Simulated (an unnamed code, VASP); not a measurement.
# CdAg5: VASP beside the unnamed code

The input INCAR:

```
SYSTEM = CdAg5
PREC = Accurate
ENCUT = 520
EDIFF = 1E-7
ISMEAR = -1
SIGMA = 0.1
LREAL = .FALSE.
LASPH = .TRUE.
NELM = 100
ALGO = Normal
ISIF = 2
LWAVE = .FALSE.
LCHARG = .FALSE.
LDIPOL = .TRUE.
IDIPOL = 3
DIPOL = 0.5 0.5 0.500
GGA = PE
NBANDS = 42
```

File KPOINTS:

```
regular mesh
0
G
  12 12 1
  0 0 0
```

File POSCAR:

```
CdAg5
1.0
    2.9330648187      0.0000000000      0.0000000000
    0.0000000000      2.9330648187      0.0000000000
    0.0000000000      0.0000000000     26.3700000000
Cd Ag
1 5
Direct
    0.2500000000      0.2500000000      0.3049229631
    0.7500000000      0.7500000000      0.3819865048
    0.2500000000      0.2500000000      0.4607197477
    0.7500000000      0.7500000000      0.5392802561
    0.2500000000      0.2500000000      0.6180134944
    0.7500000000      0.7500000000      0.6950770339
```

Input for the unnamed code:

```yaml
crystal:
  lattice:
    - [2.9330648187, 0.0, 0.0]
    - [0.0, 2.9330648187, 0.0]
    - [0.0, 0.0, 26.37]
  atoms:
    - { symbol: Cd, position: [0.25, 0.25, 0.3049229631] }
    - { symbol: Ag, position: [0.75, 0.75, 0.3819865048] }
    - { symbol: Ag, position: [0.25, 0.25, 0.4607197477] }
    - { symbol: Ag, position: [0.75, 0.75, 0.5392802561] }
    - { symbol: Ag, position: [0.25, 0.25, 0.6180134944] }
    - { symbol: Ag, position: [0.75, 0.75, 0.6950770339] }
kpoints:
  mp_grid: { grid: [12, 12, 1] }
scf:
  occupations: { method: fermi_dirac, width: 0.1 }
hamiltonian:
  xc: pbe
  pseudopotentials: { kind: all_electron, lapw: { basis_error: 0.001 } }
output:
  forces: true
  stress: true
  eigenvalues: true
efield:
  axis: 3
  amplitude: 0
  dipole_correction: true
```

Alike in both runs: task single point; functional PBE; k mesh 12 × 12 × 1; occupations fermi-dirac, width 0.1 eV; no spin polarisation.

|  | VASP | unnamed code |
| --- | --- | --- |
| version | VASP 6.6.1 | unnamed code |
| potentials or method | VASP PAW PBE potentials, release 64 (Cd, Ag), cutoff 520 eV | all-electron LAPW, scalar-relativistic |

```tsv
	VASP	unnamed code	unnamed code less VASP
rms of the force components (eV/Å)	0.162	0.152	-0.0106
```

Atom by atom the forces differ by 0.011 eV/Å (rms over components). The unnamed code ran all-electron here, and VASP with PAW potentials.

Time and hardware:

|  | VASP | unnamed code |
| --- | --- | --- |
| wall time | not given | 54 s |
| run on | 1 core | 2 threads |
| processor | Intel Xeon 6975P-C (Granite Rapids) | Intel Xeon 6975P-C (Granite Rapids) |
| launch command | `mpirun -np 1 vasp_std > vasp.out` | `dft run input.yaml --threads 2 --pin off --max-ram 4096MiB --backend cpu --events-out ev --progress --plain --runs-dir out` |

Each time is that of a single run on a host shared with other jobs, which can slow it. A run may also have computed things that aren't shown. The unnamed code was a development build.
